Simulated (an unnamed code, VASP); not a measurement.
**One calculation of InSb, two programs**

```xyz
2
Lattice="0.0000 3.0235 3.0235 3.0235 0.0000 3.0235 3.0235 3.0235 0.0000" Properties=species:S:1:pos:R:3 pbc="T T T"
In    0.0000    0.0000    0.0000
Sb    3.0235    3.0235    3.0235
```

Alike in both runs: functional PBEsol; k mesh 5 × 5 × 5; no spin polarisation.

The unnamed code relaxed the structure, and its values are those at the end. VASP's run is a single point on that final structure, the one shown.

|  | VASP | unnamed code |
| --- | --- | --- |
| version | VASP 6.6.1 | unnamed code |
| potentials or method | VASP PAW PBE potentials, release 64 (In_d, Sb), cutoff 500 eV | PAW plane waves |
| occupations | fermi-dirac, width 0.1 eV | fermi-dirac |
| valence electrons in the cell | 18 | 28 |

```tsv
	VASP	unnamed code	unnamed code less VASP
gap on the k mesh at the Fermi level (eV)	none	none	-
pressure (GPa)	0.0	0.0	-0.04
```

VASP's potentials were made for PBE, not for PBEsol. A gap of «none» marks a metal or a gap that the smearing closes. VASP's potentials hold 18 valence electrons a cell and the unnamed code's 28, so a difference there can come from the potentials and not from the codes.

Neither program's run includes spin-orbit coupling.

Time and hardware:

- unnamed code: 8.2 s of wall time on 1 thread of an Arm Neoverse N1, started by `dft run input.yaml --threads 1 --pin off --max-ram 2560MiB --backend cpu --events-out ev --progress --plain --runs-dir out`.

Each time is that of a single run on a shared host, so it is rough. The unnamed code's time covers its whole relaxation, of 5 steps. The unnamed code was a development build. These times show the scale of the cost.
